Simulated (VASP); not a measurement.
CoO:

```
CELL_PARAMETERS angstrom
3.19765 0.00000 0.00000
-1.59882 2.76924 0.00000
0.00000 0.00000 5.22871
ATOMIC_POSITIONS crystal
Co 0.33333 0.66667 0.50336
Co 0.00000 0.00000 0.00347
O 0.33333 0.66667 0.87156
O 0.00000 0.00000 0.37161
```

Base run:

| Quantity | Value |
| --- | --- |
| Program | VASP 6.6.1 |
| Functional | PBEsol |
| Potentials or basis | VASP PAW PBE potentials, release 64 (Co, O) |
| Cutoff | 520 eV |
| k mesh | 10 × 10 × 5 |
| Occupations | fermi-dirac, width 0.05 eV |
| Spin | no spin polarisation |

Its results: band gap on the k mesh zero (bands 15 and 16 overlap by 1.01 eV); pressure -22.1 GPa; largest force 0.083 eV/Å.

Task: The run is repeated on the same cell with these changes: functional from PBEsol to PBE. What comes out?

Result: Band gap on the k mesh zero (bands 15 and 16 overlap by 1.02 eV); pressure -14.7 GPa; largest force 0.086 eV/Å.

PBE binds less tightly than PBEsol, so the same cell stands under more pressure.

Caveats: the run has no spin polarisation; semilocal functionals often make such compounds metallic where correlation or magnetic order opens a gap, which also shifts bond lengths; the stress differs along the axes, from -25 to -17 GPa (at least some runs); the PAW data sets were made with another functional, which shifts forces and pressure a little (at least some runs); the stress differs along the axes, from -17 to -10 GPa (at least some runs).

Wall time of the runs with 4 atoms in the input: PBEsol single point, 25 s on one MPI rank of Intel Xeon 6975P-C (Granite Rapids); PBE single point, 36 s on one MPI rank of Intel Xeon Platinum 8488C (Sapphire Rapids). Launch command: `mpirun -np 1 vasp_std > vasp.out`. This isn't a like-for-like benchmark. The hosts were shared with other jobs.
